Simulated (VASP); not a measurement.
Sn: single point with PBEsol

Crystal: Sn.

```
CELL_PARAMETERS angstrom
3.32640 0.00000 0.00000
-1.66320 2.88074 0.00000
0.00000 0.00000 10.99786
ATOMIC_POSITIONS crystal
Sn 0.00000 0.00000 0.00000
Sn 0.00000 0.00000 0.50000
Sn 0.33333 0.66667 0.25000
Sn 0.66667 0.33333 0.75000
```

This isn't the form of Sn at room conditions, which is tetragonal (white tin).

- Program: VASP 6.6.1
- Task: single point
- Functional: PBEsol
- Potentials or basis: VASP PAW PBE potentials, release 64 (Sn_d)
- Cutoff: 520 eV
- k mesh: 11 × 11 × 3
- Occupations: fermi-dirac, width 0.1 eV
- Spin: no spin polarisation
- Dipole correction: no
- Further INCAR settings: ALGO = Normal; EDIFF = 1e-06; NBANDS = 36

```
Pressure               : -0.1 GPa
Band gap on the k mesh : zero (bands 28 and 29 overlap by 7.97 eV)
```

Levels at points of the mesh, in eV from the Fermi level:
```
           k point  band 24  band 25  band 26  band 27  band 28  band 29  band 30  band 31  band 32  band 33
(0.00, 0.00, 0.00)    -6.99    -4.85     0.83     0.83     6.06     6.06     6.82     6.82     6.96     6.96
```

It took 51 s on 1 thread of Intel(R) Xeon(R) 6975P-C (Granite Rapids), on a shared host, peak memory 0.27 GiB.

Caveat: the PAW data sets were made with another functional, which shifts forces and pressure a little; spin-orbit coupling is left out, which moves the levels of the heavy elements.
